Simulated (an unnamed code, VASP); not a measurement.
**Si: VASP beside the unnamed code**

```
CELL_PARAMETERS angstrom
-3.34576 3.34576 1.93051
3.34576 -3.34576 1.93051
3.34576 3.34576 -1.93051
ATOMIC_POSITIONS crystal
Si 0.22523 0.22523 0.35722
Si 0.82139 0.82139 0.64278
Si 0.17861 0.82139 0.00000
Si 0.82139 0.17861 0.00000
```

Alike in both runs: task single point; functional PBE; k mesh 10 × 10 × 10; occupations gaussian, width 0.05 eV; no spin polarisation.

```csv
,VASP,unnamed code
version,VASP 6.6.1,unnamed code
potentials or method,"VASP PAW PBE potentials, release 64 (Si)","scalar-relativistic, plane waves, PAW"
plane-wave cutoff (eV),520,420
valence electrons in the cell,16,16
```

The unnamed code gave:

| Property | Result |
| --- | --- |
| gap on the k mesh at the Fermi level (eV) | 0.08 |
| least direct gap on the mesh (eV) | 0.22 |
| pressure (GPa) | 0.6 |
| traceless stress, the component that is largest in VASP (GPa) | 2.35 |
| rms of the force components (eV/Å) | 0.917 |

Q: Which values does VASP return?

A: gap on the k mesh at the Fermi level (eV): 0.09; least direct gap on the mesh (eV): 0.22; pressure (GPa): 0.5; traceless stress, the component that is largest in VASP (GPa): 2.34; rms of the force components (eV/Å): 0.914.

Atom by atom the forces differ by 0.002 eV/Å (rms over components).

Time and hardware:

- unnamed code: 27 s of wall time on 1 thread of an Intel Xeon Platinum 8375C (Ice Lake), started by `dft run input.yaml --threads 1 --pin off --max-ram 2560MiB --backend cpu --events-out ev --progress --plain --runs-dir out`.

Each run was timed once on a shared host, so it is rough. A time includes anything else that the run computed. The unnamed code was a development build. These times show the scale of the cost.
